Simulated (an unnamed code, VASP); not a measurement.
One calculation of InP, two programs

```
CELL_PARAMETERS angstrom
6.83941 0.00000 0.00000
0.00000 6.83941 0.00000
0.00000 0.00000 4.10486
ATOMIC_POSITIONS crystal
In 0.68050 0.68050 0.00000
In 0.18050 0.81950 0.50000
In 0.81950 0.18050 0.50000
In 0.31950 0.31950 0.00000
P 0.81950 0.81950 0.50000
P 0.18050 0.18050 0.50000
P 0.68050 0.31950 0.00000
P 0.31950 0.68050 0.00000
```

Alike in both runs: task relaxation of cell and atoms; functional PBE; k mesh 4 × 4 × 4; occupations gaussian, width 0.1 eV; no spin polarisation.

|  | VASP | unnamed code |
| --- | --- | --- |
| version | VASP 6.6.1 | unnamed code |
| potentials or method | VASP PAW PBE potentials, release 64 (In_d, P), cutoff 600 eV | scalar-relativistic, plane waves, PAW |
| valence electrons in the cell | 72 | 72 |

```tsv
	VASP	unnamed code	unnamed code less VASP
gap on the k mesh at the Fermi level, each at its own relaxed structure (eV)	0.56	0.56	+0.001
relaxed volume (Å³/atom)	27.86	27.89	+0.035
relaxed cell length with the largest relative difference (Å)	7.261	7.267	+0.0059
```

Noted on VASP's run: the volume moved by over 15 %.

How long it took:

|  | VASP | unnamed code |
| --- | --- | --- |
| wall time | not given | 59 s |
| run on | 1 core | 1 thread |
| processor | AMD EPYC 7R43 (Zen 3) | Arm Neoverse V1 |
| launch command | `mpirun -np 1 vasp_std > vasp.out` | `dft run input.yaml --threads 1 --pin off --max-ram 2560MiB --backend cpu --events-out ev --progress --plain --runs-dir out` |

Each time is that of a single run on a shared host, so it is rough. The unnamed code's time covers its whole relaxation, of 5 steps. The unnamed code was a development build. These times show the scale of the cost.
